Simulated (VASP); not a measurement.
# Ni (P6/mmm) in VASP: a series of runs, part 2 of 2

VASP 6.6.1. Earlier steps stand in the parts before.

## 3. Single point, r2SCAN (11.03 Å³/atom)

This run uses another cell than the first one, of 11.03 Å³/atom.

POSCAR

```
Ni
1.0
    3.9911255770      0.0000000000      0.0000000000
   -1.9955627885      3.4564161394      0.0000000000
    0.0000000000      0.0000000000      2.3979910943
Ni
3
Direct
    1.0000000000      0.0000000000      0.0000000000
    0.3333333333      0.6666666667      0.5000000000
    0.6666666667      0.3333333333      0.5000000000
```

INCAR.step1

```
PREC     = Accurate       # precision mode
ENCUT    = 520            # plane-wave cutoff, eV
ISMEAR   = -1             # smearing method
SIGMA    = 0.1            # smearing width, eV
LREAL    = False          # projectors in reciprocal space
LASPH    = True           # aspherical terms in the spheres
NELM     = 100            # most SCF steps
NBANDS   = 22             # bands
GGA      = PE             # functional
ALGO     = Normal         # electronic algorithm
EDIFF    = 1E-4           # SCF threshold, eV
LWAVE    = True           # write WAVECAR
LCHARG   = False          # write CHGCAR
```

INCAR.step2

```
PREC     = Accurate       # precision mode
ENCUT    = 520            # plane-wave cutoff, eV
EDIFF    = 1E-6           # SCF threshold, eV
ISMEAR   = -1             # smearing method
SIGMA    = 0.1            # smearing width, eV
LREAL    = False          # projectors in reciprocal space
LASPH    = True           # aspherical terms in the spheres
NELM     = 100            # most SCF steps
ALGO     = Normal         # electronic algorithm
ISIF     = 2              # what is computed and relaxed
LWAVE    = False          # write WAVECAR
LCHARG   = True           # write CHGCAR
METAGGA  = R2SCAN         # meta-GGA
LMIXTAU  = True         
LELF     = True           # ELF
LVHAR    = True         
NBANDS   = 22             # bands
ISTART   = 1
```

KPOINTS

```
regular mesh
0
Gamma
  10 10 15
```

Potentials or basis: VASP PAW PBE potentials, release 64 (Ni).

On the command line:

```sh
cat potpaw_PBE.64/Ni/POTCAR > POTCAR
cp INCAR.step1 INCAR
mpirun -np 1 vasp_std > vasp.out
cp INCAR.step2 INCAR
mpirun -np 1 vasp_std > vasp.out
```

OUTCAR:

```text
PREC = Accurate
   ENCUT = 520
   EDIFF = 1E-6
   ISMEAR = -1
   LREAL = False
   LASPH = True
   NELM = 100
   ISIF = 2
   METAGGA = R2SCAN
   ISTART = 1

 ion  position               nearest neighbor table
   1  0.000  0.000  0.000-   2 2.60   3 2.60   2 2.60   3 2.60   3 2.60   3 2.60   2 2.60   2 2.60
                             3 2.60   3 2.60   2 2.60   2 2.60
   2  0.333  0.667  0.500-   3 2.30   3 2.30   3 2.30   1 2.60   1 2.60   1 2.60   1 2.60   1 2.60
                             1 2.60
   3  0.667  0.333  0.500-   2 2.30   2 2.30   2 2.30   1 2.60   1 2.60   1 2.60   1 2.60   1 2.60
                             1 2.60

  LATTYP: Found a hexagonal cell.
 ALAT       =     3.9911255770
 C/A-ratio  =     0.6008307802

  Lattice vectors:

 A1 = (   3.9911255770,   0.0000000000,   0.0000000000)
 A2 = (  -1.9955627885,   3.4564161394,   0.0000000000)
 A3 = (   0.0000000000,   0.0000000000,   2.3979910943)

Analysis of symmetry for initial positions (statically):
=====================================================================
 Subroutine PRICEL returns:
 Original cell was already a primitive cell.

 Routine SETGRP: Setting up the symmetry group for a
 hexagonal supercell.

 Subroutine GETGRP returns: Found 24 space group operations
 (whereof 24 operations were pure point group operations)
 out of a pool of 24 trial point group operations.

The static configuration has the point symmetry D_6h.

Analysis of symmetry for dynamics (positions and initial velocities):
=====================================================================
 Subroutine PRICEL returns:
 Original cell was already a primitive cell.

 Routine SETGRP: Setting up the symmetry group for a
 hexagonal supercell.

 Subroutine GETGRP returns: Found 24 space group operations
 (whereof 24 operations were pure point group operations)
 out of a pool of 24 trial point group operations.

The dynamic configuration has the point symmetry D_6h.

 Subroutine INISYM returns: Found 24 space group operations
 (whereof 24 operations are pure point group operations),
 and found     1 'primitive' translations

----------------------------------------------------------------------------------------

                                     Primitive cell

  volume of cell :      33.0803

  direct lattice vectors                    reciprocal lattice vectors
     3.991125577  0.000000000  0.000000000     0.250555885  0.144658507  0.000000000
    -1.995562789  3.456416139  0.000000000     0.000000000  0.289317015  0.000000000
     0.000000000  0.000000000  2.397991094     0.000000000  0.000000000  0.417015727

  length of vectors
     3.991125577  3.991125577  2.397991094     0.289317015  0.289317015  0.417015727

  position of ions in fractional coordinates (direct lattice)
     0.000000000  0.000000000  0.000000000
     0.333333333  0.666666667  0.500000000
     0.666666667  0.333333333  0.500000000

  ion indices of the primitive-cell ions
   primitive index   ion index
                 1           1
                 2           2
                 3           3

----------------------------------------------------------------------------------------

 KPOINTS: regular mesh

Automatic generation of k-mesh.
 Grid dimensions read from file:
 generate k-points for:   10   10   15

 Generating k-lattice:

  Cartesian coordinates                     Fractional coordinates (reciprocal lattice)
     0.025055588  0.014465851  0.000000000     0.100000000 -0.000000000  0.000000000
     0.000000000  0.028931701  0.000000000     0.000000000  0.100000000  0.000000000
     0.000000000  0.000000000  0.027801048     0.000000000  0.000000000  0.066666667

  Length of vectors
     0.028931701  0.028931701  0.027801048

  Shift w.r.t. Gamma in fractional coordinates (k-lattice)
     0.000000000  0.000000000  0.000000000

 Subroutine IBZKPT returns following result:
 ===========================================

 Found    112 irreducible k-points:

 Following reciprocal coordinates:
            Coordinates               Weight
  0.000000  0.000000  0.000000      1.000000
  0.100000 -0.000000  0.000000      6.000000
  0.200000 -0.000000  0.000000      6.000000
  0.300000 -0.000000  0.000000      6.000000
  0.400000 -0.000000  0.000000      6.000000
  0.500000  0.000000  0.000000      3.000000
[... 16 lines left out ...]
  0.300000  0.100000  0.066667     24.000000
  0.400000  0.100000  0.066667     24.000000
 [... further k-points ...]
   k-points           NKPTS =    112   k-points in BZ     NKDIM =    112   number of bands    NBANDS=     22
   number of dos      NEDOS =    301   number of ions     NIONS =      3
   total plane-waves  NPLWV =  16200
   dimension x,y,z NGX =    30 NGY =   30 NGZ =   18
   dimension x,y,z NGXF=    60 NGYF=   60 NGZF=   36
   ions per type =               3
   NGX,Y,Z   is equivalent  to a cutoff of  12.50, 12.50, 12.48 a.u.
   NGXF,Y,Z  is equivalent  to a cutoff of  24.99, 24.99, 24.96 a.u.
 SYSTEM =  unknown system
   PREC   = accura    normal or accurate (medium, high low for compatibility)
   ISTART =      1    job   : 0-new  1-cont  2-samecut
   ICHARG =      0    charge: 1-file 2-atom 10-const
   ISPIN  =      1    spin polarized calculation?
   LNONCOLLINEAR =      F non collinear calculations
   LSORBIT =      F    spin-orbit coupling
   LASPH  =      T    aspherical Exc in radial PAW
   ENCUT  =  520.0 eV  38.22 Ry    6.18 a.u.   7.42  7.42  4.46*2*pi/ulx,y,z
   NELM   =    100;   NELMIN=  2; NELMDL=  0     # of ELM steps
   EDIFF  = 0.1E-05   stopping-criterion for ELM
   LREAL  =      F    real-space projection
   EDIFFG = 0.1E-04   stopping-criterion for IOM
   NSW    =      0    number of steps for IOM
   IBRION =     -1    ionic relax: 0-MD 1-quasi-New 2-CG
   NFREE  =      0    steps in history (QN), initial steepest desc. (CG)
   ISIF   =      2    stress and relaxation
   ISYM   =      2    0-nonsym 1-usesym 2-fastsym
   POTIM  = 0.5000    time-step for ionic-motion
   TEBEG  =    0.0;   TEEND  =   0.0 temperature during run
   PSTRESS=    0.0 pullay stress
   NELECT =      30.0000    total number of electrons
   NUPDOWN=      -1.0000    fix difference up-down
   EMIN   =  10.00;   EMAX   =-10.00  energy-range for DOS
   EFERMI =   0.00;   METHOD = LEGACY
   ISMEAR =    -1;   SIGMA  =   0.10  broadening in eV -4-tet -1-fermi 0-gaus
   EFERMI_NEDOS =   21; number of points for ismear=-14 and -15
   IALGO  =     38    algorithm
   IMIX   =      4    mixing-type and parameters
     AMIX     =   0.40;   BMIX     =  1.00
     AMIX_MAG =   1.60;   BMIX_MAG =  1.00
  volume/ion in A,a.u.               =      11.03        74.41
  Fermi-wavevector in a.u.,A,eV,Ry     =   1.584622  2.994501 34.164580  2.511026
  Thomas-Fermi vector in A             =   2.684211
   LORBIT       =      0    0 simple, 1 ext, 2 COOP (PROOUT), +10 PAW based schemes
   METAGGA = R2SCAN    functional components
   LHFCALC =     F    Hartree Fock is set to
   AEXX    =    0.0000 exact exchange contribution
   IVDW    =     0    specifies the selected vdW correction
   LEPSILON=     F    determine dielectric tensor
   LRPA    =     F    only Hartree local field effects (RPA)
 non-spin polarized calculation
  energy-cutoff  :      520.00
  volume of cell :       33.08
 maximum number of plane-waves:       927
 NGX is ok and might be reduce to    30
   NGX = 15   NGY = 15   NGZ =  9

 number of electron      29.9999984 magnetization

 Free energy of the ion-electron system (eV)
  ---------------------------------------------------
  ext. energy  EPLUGINS =         0.00000000
  ---------------------------------------------------
  free energy    TOTEN  =       -35.25386051 eV

  energy without entropy =      -35.01093989  energy(sigma->0) =      -35.13240020

 E-fermi :   8.8122     XC(G=0): -14.2436

 val. band max:        8.8119809868   @ k =   0.4000   0.2000   0.4667
 cond. band min:       8.8126172776   @ k =   0.0000   0.0000   0.0667
 fundamental gap:      0.0006362909
 Fermi energy:         8.8122033367

 k-point     1 :       0.0000    0.0000    0.0000
  band No.  band energies     occupation
      1      -0.2545      2.00000
      2       4.9527      2.00000
      3       6.0454      2.00000
      4       6.0455      2.00000
      5       6.0787      2.00000
      6       6.0787      2.00000
[... 14 lines left out ...]
     21      17.7722      0.00000
     22      17.9172      0.00000
[... 552 lines left out ...]
  band No.  band energies     occupation
      1       2.5386      2.00000
      2       3.5394      2.00000
      3       4.4282      2.00000
      4       5.9578      2.00000
      5       6.0386      2.00000
      6       6.1803      2.00000
[... 14 lines left out ...]
     21      25.1129      0.00000
     22      26.2118      0.00000

 [... further k-points ...]
[... 5 lines left out ...]
  --------------------------------------------------------------------------------------
  -------------------------------------------------------------------------------------
  Total       -1.4537382     -1.4537382     -1.4360338      0.0000000      0.0000000     -0.0000000
  in kB      -70.4089374    -70.4089374    -69.5514599      0.0000000      0.0000000     -0.0000000
  external PRESSURE =     -70.1231115 kB  Pullay stress =       0.0000000 kB

 VOLUME and BASIS-vectors are now :
 -----------------------------------------------------------------------------
  energy-cutoff  :      520.00
  volume of cell :       33.08
      direct lattice vectors                 reciprocal lattice vectors
     3.991125577  0.000000000  0.000000000     0.250555885  0.144658507  0.000000000
    -1.995562789  3.456416139  0.000000000     0.000000000  0.289317015  0.000000000
     0.000000000  0.000000000  2.397991094     0.000000000  0.000000000  0.417015727

 POSITION                                       TOTAL-FORCE (eV/Angst)
 -----------------------------------------------------------------------------------
      0.00000      0.00000      0.00000        -0.000000      0.000000      0.000000
     -0.00000      2.30428      1.19900        -0.000000      0.000000      0.000000
      1.99556      1.15214      1.19900         0.000000      0.000000      0.000000
 -----------------------------------------------------------------------------------
    total drift:                               -0.000000      0.000000      0.000000

  FREE ENERGIE OF THE ION-ELECTRON SYSTEM (eV)
  ---------------------------------------------------
  free  energy   TOTEN  =       -35.2538605134 eV

  energy  without entropy=      -35.0109398909  energy(sigma->0) =      -35.13240020
```

Run time: 4.7 min. Hardware: 1 thread of Intel Xeon Platinum 8259CL at 2.50GHz (Skylake/Cascade Lake), shared host; peak memory 0.19 GiB.

Results:

```
Free energy            : -35.2539 eV
Pressure               : -7.0 GPa
Band gap on the k mesh : zero (bands 15 and 16 overlap by 0.68 eV)
```

Caveat: the cell stands under tension; the PAW data sets were made with another functional, which shifts forces and pressure a little; the run has no spin polarisation.
